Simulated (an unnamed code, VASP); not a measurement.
# VO2: VASP beside the unnamed code

INCAR

```
PREC = Accurate
ENCUT = 600
EDIFF = 1E-6
ISMEAR = 0
SIGMA = 0.012
LREAL = F
LASPH = T
NELM = 200
ALGO = Normal
ISIF = 2
LWAVE = F
LCHARG = F
ISPIN = 2
MAGMOM = 2 2 0 0 0 0
LORBIT = 11
LMAXMIX = 4
GGA = PE
NBANDS = 38
GGA_COMPAT = F
```

The input KPOINTS:

```
regular mesh
0
Gamma
  6 6 9
```

POSCAR

```
VO2
1.0
    4.5072020454      0.0000000000      0.0000000000
    0.0000000000      4.5072020454      0.0000000000
    0.0000000000      0.0000000000      3.0444500000
V O
2 4
Direct
    0.5000000000      0.5000000000      0.5000000000
    0.0000000000      0.0000000000      0.0000000000
    0.2003580000      0.7996420000      0.5000000000
    0.7996420000      0.2003580000      0.5000000000
    0.7003580000      0.7003580000      0.0000000000
    0.2996420000      0.2996420000      0.0000000000
```

Contents of input.yaml:

```yaml
crystal:
  lattice:
    - [4.5072020454, 0.0, 0.0]
    - [0.0, 4.5072020454, 0.0]
    - [0.0, 0.0, 3.04445]
  atoms:
    - { symbol: V, position: [0.5, 0.5, 0.5], spin: 2.0 }
    - { symbol: V, position: [0.0, 0.0, 0.0], spin: 2.0 }
    - { symbol: O, position: [0.200358, 0.799642, 0.5] }
    - { symbol: O, position: [0.799642, 0.200358, 0.5] }
    - { symbol: O, position: [0.700358, 0.700358, 0.0] }
    - { symbol: O, position: [0.299642, 0.299642, 0.0] }
hamiltonian:
  xc: pbe
  pseudopotentials: { kind: paw }
magnetization:
  spin_polarized: true
kpoints:
  mp_grid: { grid: [6, 6, 9] }
scf:
  occupations: { method: gaussian, width: 0.012 }
output:
  forces: true
  stress: true
  eigenvalues: true
  write_density: true
  write_potential: true
  elf: true
  volumetric_format: npy
```

Alike in both runs: task single point; functional PBE; k mesh 6 × 6 × 9; occupations gaussian, width 0.012 eV; collinear spin.

|  | VASP | unnamed code |
| --- | --- | --- |
| version | VASP 6.6.1 | unnamed code |
| potentials or method | VASP PAW PBE potentials, release 64 (V_sv, O) | unnamed-code PAW |
| plane-wave cutoff (eV) | 600 | 420 |
| valence electrons in the cell | 50 | 50 |

VASP gave:

* gap on the k mesh at the Fermi level (eV): none
* pressure (GPa): -8.7
* traceless stress, the component that is largest in VASP (GPa): -12.96
* rms of the force components (eV/Å): 0.094
* net moment per atom (μB): 0.33
* size of the moment on the site where the two differ most (μB): 1.08

**Question.** Which values does the unnamed code return?

**Answer.** gap on the k mesh at the Fermi level (eV): none; pressure (GPa): -9.1; traceless stress, the component that is largest in VASP (GPa): -13.11; rms of the force components (eV/Å): 0.093; net moment per atom (μB): 0.33; size of the moment on the site where the two differ most (μB): 0.86.

Site moments also hang on the region over which each program counts them. Atom by atom the forces differ by 0.001 eV/Å (rms over components). A gap of «none» marks a metal or a gap that the smearing closes. The functional is the same, so the differences come from potentials, cutoffs and numerics.

How long it took:

|  | VASP | unnamed code |
| --- | --- | --- |
| wall time | not given | 21 s |
| run on | 1 core | 2 threads |
| processor | virtual AMD Turin | Intel Xeon at 2.5 GHz (Skylake/Cascade Lake) |
| launch command | `mpirun -np 1 vasp_std > vasp.out` | `dft run input.yaml --threads 2 --pin off --max-ram 5632MiB --backend cpu --events-out ev --progress --plain --runs-dir out` |

Each time is that of a single run on a host shared with other jobs, which can slow it. A run may also have computed things that aren't shown. The unnamed code was a development build. These times show the scale of the cost.
